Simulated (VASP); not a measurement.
A run of VASP 6.6.1 is set up as follows.

File INCAR:

```
SYSTEM = ZnCdTeS4
ALGO = Normal
EDIFF = 1E-6
ENCUT = 500
GGA = PE
GGA_COMPAT = .False.
ISIF = 2
ISMEAR = 0
LASPH = .True.
LCHARG = .False.
LREAL = .False.
LWAVE = .False.
NBANDS = 36
NELM = 120
PREC = Accurate
SIGMA = 0.15
```

Contents of KPOINTS:

```
k-points
0
Gamma
  2 2 2
  0 0 0
```

POSCAR

```
ZnCdTeS4
1.0
    5.6772306055      0.0000000000      0.0000000000
    0.0000000000      5.6326138816      0.0000000000
    0.0000000000      0.0000000000      5.8033328260
Zn Cd Te S
1 1 1 4
Direct
    0.5000000000      0.5000000000      0.0000000000
    0.5000000000      0.0000000000      0.5000000000
    0.0000000000      0.0000000000      0.0000000000
    0.7494264471      0.7184940225      0.2536487183
    0.2505735529      0.2815059775      0.2536487183
    0.7494264471      0.2815059775      0.7463512817
    0.2505735529      0.7184940225      0.7463512817
```

Potentials or basis: VASP PAW PBE potentials, release 64 (Zn, Cd, Te, S).

Run with:

```bash
$ cat potpaw_PBE.64/Zn/POTCAR potpaw_PBE.64/Cd/POTCAR potpaw_PBE.64/Te/POTCAR potpaw_PBE.64/S/POTCAR > POTCAR
$ mpirun -np 1 vasp_std > vasp.out
```

Q: Estimate the band gap on the k mesh.

A: 0.33 eV (least direct gap 0.58 eV).

Q: Estimate the pressure.

A: 0.3 GPa.

Stress tensor (GPa, compression positive):
```
0.16 0.00 0.00
0.00 0.06 0.00
0.00 0.00 0.60
```

Caveat: the k points lie up to 0.56 Å⁻¹ apart; spin-orbit coupling is left out, which moves the levels of the heavy elements. A k mesh can miss the band edges.

Cost: the PBE single point behind this (7 atoms in its input) took 72 s of wall time on one MPI rank of Intel Xeon 8481C. The host was shared, so the time is rough.
